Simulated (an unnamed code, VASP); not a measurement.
C in VASP and in the unnamed code

```
C
1.0
     0.00000    1.95338    3.40651
     1.23591    0.00000    3.40651
     1.23591    1.95338    0.00000
C
2
Direct
  0.16670 0.83330 0.16670
  0.83330 0.16670 0.83330
```

Change from the starting cell: volume 8.224 Å^3 an atom, stretch along b over the lengths across it, relative to the relaxed cell 0.9130.

Alike in both runs: task single point; functional PBE; dispersion D3(BJ); k mesh 18 × 18 × 18; occupations gaussian, width 0.03 eV; no spin polarisation.

|  | VASP | unnamed code |
| --- | --- | --- |
| version | VASP 6.6.1 | unnamed code |
| potentials or method | VASP PAW PBE potentials, release 64 (C) | scalar-relativistic, plane waves, PAW |
| plane-wave cutoff (eV) | 520 | 520 |
| valence electrons in the cell | 8 | 8 |

The unnamed code gave:

- gap on the k mesh at the Fermi level (eV): 0.13
- least direct gap on the mesh (eV): 0.54
- rms of the force components (eV/Å): 1.433

What did VASP give for the same quantities?

gap on the k mesh at the Fermi level (eV): 0.13; least direct gap on the mesh (eV): 0.54; rms of the force components (eV/Å): 1.441.

Atom by atom the forces differ by 0.008 eV/Å (rms over components).

Cost of the runs:

|  | VASP | unnamed code |
| --- | --- | --- |
| wall time | not given | 3.8 s |
| run on | 1 core | 1 thread |
| processor | AMD EPYC 7R13 (Zen 3) | AMD EPYC 9R45 (Zen 5) |
| launch command | `mpirun -np 1 vasp_std > vasp.out` | `dft run input.yaml --threads 1 --pin off --max-ram 2048MiB --backend cpu --events-out ev --progress --plain --runs-dir out` |

Each run was timed once on a shared host, so it is rough. A time includes anything else that the run computed. The unnamed code was a development build. These times show the scale of the cost.
